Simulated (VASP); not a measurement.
# ThB (Fm-3m) in VASP: single point with PBE

Aim: the single point of ThB with PBE.

All numbers are computed with VASP 6.6.1; they aren't measurements. Logs are shortened: lines on timing, memory, paths and dates and some standing lists are left out, and cuts for length are marked.

### Step 1. The cell of the first run

It takes space group Fm-3m (No. 225, cubic). The conventional cell has a = 5.500 Å, b = 5.500 Å, c = 5.500 Å, α = 90.00°, β = 90.00°, γ = 90.00°. Within 3.6 Å of Th (site symmetry m-3m) lie 6 B at 2.75 Å. Within 3.6 Å of B (site symmetry m-3m) lie 6 Th at 2.75 Å.

### Step 2. Single point, PBE

POSCAR reads:

```
ThB
1.0
    0.0000000000      2.7497585779      2.7497585779
    2.7497585779      0.0000000000      2.7497585779
    2.7497585779      2.7497585779      0.0000000000
Th B
1 1
Direct
    0.5000000000      0.5000000000      0.5000000000
    0.0000000000      0.0000000000      0.0000000000
```

INCAR.step1 reads:

```
SYSTEM = ThB
  PREC = Accurate
  ENCUT = 520
  EDIFF = 1E-7
  ISMEAR = 0
  SIGMA = 0.05
  LREAL = .False.
  LASPH = .True.
  NELM = 60
  ALGO = Normal
  ISIF = 2
  LWAVE = .False.
  LCHARG = .True.
  LMAXMIX = 6
  GGA = PE
  NBANDS = 14
```

KPOINTS.step1 reads:

```
Automatic mesh
0
Gamma
  10 10 10
  0 0 0
```

INCAR.step2 reads:

```
SYSTEM = ThB
  PREC = Accurate
  ENCUT = 520
  EDIFF = 1E-7
  ISMEAR = -5
  SIGMA = 0.05
  LREAL = .False.
  LASPH = .True.
  NELM = 60
  ALGO = Normal
  ISIF = 2
  LWAVE = .False.
  LCHARG = .False.
  LMAXMIX = 6
  GGA = PE
  LORBIT = 11
  NBANDS = 14
  NEDOS = 2001
  ICHARG = 11
```

KPOINTS.step2 reads:

```
Automatic mesh
0
Gamma
  15 15 15
  0 0 0
```

Potentials or basis: VASP PAW PBE potentials, release 64 (Th, B).

Started as:

```console
> cat potpaw_PBE.64/Th/POTCAR potpaw_PBE.64/B/POTCAR > POTCAR
> cp INCAR.step1 INCAR
> cp KPOINTS.step1 KPOINTS
> mpirun -np 1 vasp_std > vasp.out
> cp INCAR.step2 INCAR
> cp KPOINTS.step2 KPOINTS
> mpirun -np 1 vasp_std > vasp.out
```

OUTCAR:

```text
SYSTEM = ThB
   PREC = Accurate
   ENCUT = 520
   EDIFF = 1E-7
   ISMEAR = -5
   LREAL = .False.
   LASPH = .True.
   NELM = 60
   ISIF = 2
   GGA = PE
   LORBIT = 11
   ICHARG = 11

 ion  position               nearest neighbor table
   1  0.500  0.500  0.500-   2 2.75   2 2.75   2 2.75   2 2.75   2 2.75   2 2.75
   2  0.000  0.000  0.000-   1 2.75   1 2.75   1 2.75   1 2.75   1 2.75   1 2.75

  LATTYP: Found a face centered cubic cell.
 ALAT       =     5.4995171558

  Lattice vectors:

 A1 = (   0.0000000000,   2.7497585779,   2.7497585779)
 A2 = (   2.7497585779,   0.0000000000,   2.7497585779)
 A3 = (   2.7497585779,   2.7497585779,   0.0000000000)

Analysis of symmetry for initial positions (statically):
=====================================================================
 Subroutine PRICEL returns:
 Original cell was already a primitive cell.

 Routine SETGRP: Setting up the symmetry group for a
 face centered cubic supercell.

 Subroutine GETGRP returns: Found 48 space group operations
 (whereof 48 operations were pure point group operations)
 out of a pool of 48 trial point group operations.

The static configuration has the point symmetry O_h .

Analysis of symmetry for dynamics (positions and initial velocities):
=====================================================================
 Subroutine PRICEL returns:
 Original cell was already a primitive cell.

 Routine SETGRP: Setting up the symmetry group for a
 face centered cubic supercell.

 Subroutine GETGRP returns: Found 48 space group operations
 (whereof 48 operations were pure point group operations)
 out of a pool of 48 trial point group operations.

The dynamic configuration has the point symmetry O_h .

 Subroutine INISYM returns: Found 48 space group operations
 (whereof 48 operations are pure point group operations),
 and found     1 'primitive' translations

----------------------------------------------------------------------------------------

                                     Primitive cell

  volume of cell :      41.5828

  direct lattice vectors                    reciprocal lattice vectors
     0.000000000  2.749758578  2.749758578    -0.181834145  0.181834145  0.181834145
     2.749758578  0.000000000  2.749758578     0.181834145 -0.181834145  0.181834145
     2.749758578  2.749758578  0.000000000     0.181834145  0.181834145 -0.181834145

  length of vectors
     3.888745874  3.888745874  3.888745874     0.314945978  0.314945978  0.314945978

  position of ions in fractional coordinates (direct lattice)
     0.500000000  0.500000000  0.500000000
[... 100 lines left out ...]
     AMIX_MAG =   1.60;   BMIX_MAG =  1.00
  volume/ion in A,a.u.               =      20.79       140.31
  Fermi-wavevector in a.u.,A,eV,Ry     =   1.165379  2.202248 18.478198  1.358109
  Thomas-Fermi vector in A             =   2.301906
   LORBIT       =     11    0 simple, 1 ext, 2 COOP (PROOUT), +10 PAW based schemes
   GGA     = PE    functional components
   LHFCALC =     F    Hartree Fock is set to
   AEXX    =    0.0000 exact exchange contribution
   IVDW    =     0    specifies the selected vdW correction
   LEPSILON=     F    determine dielectric tensor
   LRPA    =     F    only Hartree local field effects (RPA)
 non-spin polarized calculation
 Fermi weights with tetrahedron method with Bloechl corrections
  energy-cutoff  :      520.00
  volume of cell :       41.58
 maximum number of plane-waves:      1139
 NGX is ok and might be reduce to    30

 number of electron      15.0000000 magnetization

 Free energy of the ion-electron system (eV)
  ---------------------------------------------------
  ext. energy  EPLUGINS =         0.00000000
  ---------------------------------------------------
  free energy    TOTEN  =       -13.99416548 eV

  energy without entropy =      -13.99416548  energy(sigma->0) =      -13.99416548

 E-fermi :   6.0590     XC(G=0): -10.8470

 val. band max:        6.0838608751   @ k =   0.2667   0.1333   0.0000
 cond. band min:       6.0716996670   @ k =  -0.3333   0.3333   0.1333
 fundamental gap:     -0.0121612080
 Fermi energy:         6.0589522719

 k-point     1 :       0.0000    0.0000    0.0000
  band No.  band energies     occupation
      1     -32.5121      2.00000
      2      -9.9154      2.00000
      3      -9.9154      2.00000
      4      -9.9154      2.00000
      5      -1.1343      2.00000
      6       6.5742      0.00000
      7       6.5742      0.00000
      8       6.5742      0.00000
      9       7.8443      0.00000
     10       7.8443      0.00000
     11       7.8443      0.00000
     12       8.1317      0.00000
     13       9.8798      0.00000
     14       9.8798      0.00000
[... 377 lines left out ...]
      1     -32.4823      2.00000
      2     -10.3417      2.00000
      3     -10.0363      2.00000
      4     -10.0209      2.00000
      5      -0.1691      2.00000
      6       4.8959      2.00000
      7       6.1671      0.44815
      8       6.3332     -0.14734
      9       6.8032      0.00000
     10       8.5517      0.00000
     11       8.6179      0.00000
     12       9.2390      0.00000
     13       9.4989      0.00000
     14       9.7853      0.00000

 [... further k-points ...]

------------------------ aborting loop because EDIFF is reached ----------------------------------------

  FORCE on cell =-STRESS in cart. coord.  units (eV):
  Direction    XX          YY          ZZ          XY          YZ          ZX
  --------------------------------------------------------------------------------------
  -------------------------------------------------------------------------------------
  Total        0.0327192      0.0327192      0.0327192      0.0000000      0.0000000      0.0000000
  in kB        1.2606633      1.2606633      1.2606633      0.0000000      0.0000000      0.0000000
  external PRESSURE =       1.2606633 kB  Pullay stress =       0.0000000 kB

 VOLUME and BASIS-vectors are now :
 -----------------------------------------------------------------------------
  energy-cutoff  :      520.00
  volume of cell :       41.58
      direct lattice vectors                 reciprocal lattice vectors
     0.000000000  2.749758578  2.749758578    -0.181834145  0.181834145  0.181834145
     2.749758578  0.000000000  2.749758578     0.181834145 -0.181834145  0.181834145
     2.749758578  2.749758578  0.000000000     0.181834145  0.181834145 -0.181834145

 POSITION                                       TOTAL-FORCE (eV/Angst)
 -----------------------------------------------------------------------------------
      2.74976      2.74976      2.74976         0.000000     -0.000000     -0.000000
      0.00000      0.00000      0.00000        -0.000000      0.000000      0.000000
 -----------------------------------------------------------------------------------
    total drift:                               -0.000000     -0.000000      0.000000

  FREE ENERGIE OF THE ION-ELECTRON SYSTEM (eV)
  ---------------------------------------------------
  free  energy   TOTEN  =       -13.9941654828 eV

  energy  without entropy=      -13.9941654828  energy(sigma->0) =      -13.99416548

 total charge

# of ion       s       p       d       f       tot
--------------------------------------------------
    1        2.149   5.794   1.197   0.266   9.405
    2        0.767   0.939   0.000   0.000   1.705
--------------------------------------------------
tot          2.915   6.733   1.197   0.266  11.111
```

OSZICAR.step1:

```text
N       E                     dE             d eps       ncg     rms          rms(c)
DAV:   1     0.109774859319E+03    0.10977E+03   -0.62912E+03  1316   0.974E+02
DAV:   2    -0.663578924196E+01   -0.11641E+03   -0.11167E+03  1580   0.228E+02
DAV:   3    -0.157736902230E+02   -0.91379E+01   -0.87938E+01  1908   0.700E+01
DAV:   4    -0.163119922981E+02   -0.53830E+00   -0.53666E+00  2064   0.138E+01
DAV:   5    -0.163306446972E+02   -0.18652E-01   -0.18652E-01  1946   0.176E+00    0.312E+01
DAV:   6    -0.140599397494E+02    0.22707E+01   -0.90428E+00  1728   0.137E+01    0.244E+01
DAV:   7    -0.140070087359E+02    0.52931E-01   -0.15872E+00  2170   0.766E+00    0.149E+01
DAV:   8    -0.140022627338E+02    0.47460E-02   -0.12554E-01  1786   0.191E+00    0.669E-01
DAV:   9    -0.139971872757E+02    0.50755E-02   -0.30363E-02  1654   0.720E-01    0.479E-01
DAV:  10    -0.139966399785E+02    0.54730E-03   -0.21288E-03  1812   0.374E-01    0.207E-01
DAV:  11    -0.139965898679E+02    0.50111E-04   -0.44757E-04  2084   0.123E-01    0.319E-02
DAV:  12    -0.139965887900E+02    0.10779E-05   -0.18494E-05  1942   0.339E-02    0.161E-02
DAV:  13    -0.139965894045E+02   -0.61441E-06   -0.20289E-06  2216   0.968E-03    0.965E-03
DAV:  14    -0.139965890918E+02    0.31270E-06   -0.11700E-06  2078   0.737E-03    0.319E-03
DAV:  15    -0.139965890517E+02    0.40032E-07   -0.41938E-08  1090   0.202E-03
   1 F= -.13996589E+02 E0= -.13994294E+02  d E =-.459085E-02
```

Wall time 49 s (1 thread of Intel Xeon Platinum 8559C (Emerald Rapids), shared host); peak memory 0.23 GiB.

Results:

- Valence electrons inside the program's atomic spheres: Th 9.40; B 1.71

Caveat: spin-orbit coupling is left out, which moves the levels of the heavy elements; an odd number of electrons without spin polarisation forces a metal; a magnetic or distorted state may lie lower.
